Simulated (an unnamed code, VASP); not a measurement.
One calculation of GaN, two programs

```
CELL_PARAMETERS angstrom
3.24237 0.00000 0.00000
-1.62118 2.80797 0.00000
0.00000 0.00000 5.26732
ATOMIC_POSITIONS crystal
Ga 0.66667 0.33333 0.50000
Ga 0.33333 0.66667 0.00000
N 0.66667 0.33333 0.87500
N 0.33333 0.66667 0.37500
```

Alike in both runs: task single point; functional r2SCAN; dispersion D4; k mesh 10 × 10 × 5; occupations fermi-dirac, width 0.05 eV; no spin polarisation.

|  | VASP | unnamed code |
| --- | --- | --- |
| version | VASP 6.6.1 | unnamed code |
| potentials or method | VASP PAW PBE potentials, release 64 (Ga_d, N) | unnamed-code PAW |
| plane-wave cutoff (eV) | 520 | 500 |
| valence electrons in the cell | 36 | 36 |

```tsv
	VASP	unnamed code	unnamed code less VASP
gap on the k mesh at the Fermi level (eV)	1.97	1.97	+0.004
least direct gap on the mesh (eV)	1.97	1.97	+0.004
pressure (GPa)	-10.1	-11.1	-0.94
traceless stress, the component that is largest in VASP (GPa)	1.07	1.03	-0.044
rms of the force components (eV/Å)	0.071	0.072	+0.0015
```

VASP's potentials were made for PBE, not for r2SCAN. Atom by atom the forces differ by 0.001 eV/Å (rms over components).

Noted on the unnamed code's run: odd divisions of the mesh miss points on the zone boundary, where band edges often lie, so the gap on the mesh can be too wide.

Cost of the runs:

|  | VASP | unnamed code |
| --- | --- | --- |
| wall time | not given | 4.1 s |
| run on | 1 core | 2 threads |
| processor | Intel Xeon Platinum 8488C (Sapphire Rapids) | Intel Xeon 6975P-C (Granite Rapids) |
| launch command | `mpirun -np 1 vasp_std > vasp.out` | `dft run input.yaml --threads 2 --pin off --max-ram 5120MiB --backend cpu --events-out ev --progress --plain --runs-dir out` |

Each run was timed once on a host shared with other jobs, which can slow it. A run may also have computed things that aren't shown. The unnamed code was a development build. These times show the scale of the cost.
